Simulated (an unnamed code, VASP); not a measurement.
## Pt in VASP and in the unnamed code

INCAR

```
PREC     = Accurate       # precision mode
ENCUT    = 520            # plane-wave cutoff, eV
EDIFF    = 1E-6           # SCF threshold, eV
ISMEAR   = 0              # smearing method
SIGMA    = 0.15           # smearing width, eV
LREAL    = F              # projectors in reciprocal space
LASPH    = T              # aspherical terms in the spheres
NELM     = 60             # most SCF steps
ALGO     = Fast           # electronic algorithm
ISIF     = 2              # what is computed and relaxed
LWAVE    = F              # write WAVECAR
LCHARG   = F              # write CHGCAR
GGA      = PE             # functional
NBANDS   = 39             # bands
LUSENCCL = F
```

KPOINTS

```
Automatic mesh
0
Gamma
  14 14 5
```

The input POSCAR:

```
Pt
1.0
   -3.1627959429      0.0000000000      0.0000000000
    0.0000000000     -3.1627959429      0.0000000000
   -1.0542653143     -1.0542653143      9.4883878288
Pt
6
Direct
    0.4722277778      0.4722277778      0.0833166667
   -0.3055500000     -0.3055500000      0.9166500000
    0.3611166667      0.3611166667      0.4166500000
   -0.0833277778     -0.0833277778      0.2499833333
    0.2500055556      0.2500055556      0.7499833333
   -0.1944388889     -0.1944388889      0.5833166667
```

Input for the unnamed code:

```yaml
crystal:
  lattice:
    - [-3.1627959429, 0.0, 0.0]
    - [0.0, -3.1627959429, 0.0]
    - [-1.0542653143, -1.0542653143, 9.4883878288]
  atoms:
    - { symbol: Pt, position: [0.4722277778, 0.4722277778, 0.0833166667] }
    - { symbol: Pt, position: [-0.30555, -0.30555, 0.91665] }
    - { symbol: Pt, position: [0.3611166667, 0.3611166667, 0.41665] }
    - { symbol: Pt, position: [-0.0833277778, -0.0833277778, 0.2499833333] }
    - { symbol: Pt, position: [0.2500055556, 0.2500055556, 0.7499833333] }
    - { symbol: Pt, position: [-0.1944388889, -0.1944388889, 0.5833166667] }
basis:
  ecutwfc: 420
kpoints:
  mp_grid: { grid: [14, 14, 5] }
hamiltonian:
  xc: pbe
  pseudopotentials: { kind: paw, paw: { folder: soft_1 } }
scf:
  occupations: { method: gaussian, width: 0.15 }
output:
  forces: true
  stress: true
  eigenvalues: true
```

Alike in both runs: task single point; functional PBE; k mesh 14 × 14 × 5; occupations gaussian, width 0.15 eV; no spin polarisation.

|  | VASP | unnamed code |
| --- | --- | --- |
| version | VASP 6.6.1 | unnamed code |
| potentials or method | VASP PAW PBE potentials, release 64 (Pt) | scalar-relativistic, plane waves, PAW |
| plane-wave cutoff (eV) | 520 | 420 |
| valence electrons in the cell | 60 | 108 |

```csv
,VASP,unnamed code,unnamed code less VASP
gap on the k mesh at the Fermi level (eV),none,none,-
rms of the force components (eV/Å),12.571,18.058,+5.4874
```

Atom by atom the forces differ by 5.488 eV/Å (rms over components). A gap of «none» marks a metal or a gap that the smearing closes. VASP's potentials hold 60 valence electrons a cell and the unnamed code's 108, so a difference there can come from the potentials and not from the codes.

Spin-orbit coupling is off throughout.

Cost of the runs:

|  | VASP | unnamed code |
| --- | --- | --- |
| wall time | not given | 86 s |
| run on | 1 MPI rank | 2 threads |
| processor | AMD EPYC 7R13 (Zen 3) | Arm Neoverse N1 |
| GPUs | 1 NVIDIA H100 GPU | none |
| launch command | `mpirun -np 1 vasp_std > vasp.out` | `dft run input.yaml --threads 2 --pin off --max-ram 4096MiB --backend cpu --events-out ev --progress --plain --runs-dir out` |

Each time is that of a single run on a shared host, so it is rough. A time includes anything else that the run computed. The unnamed code was a development build. These times show the scale of the cost.
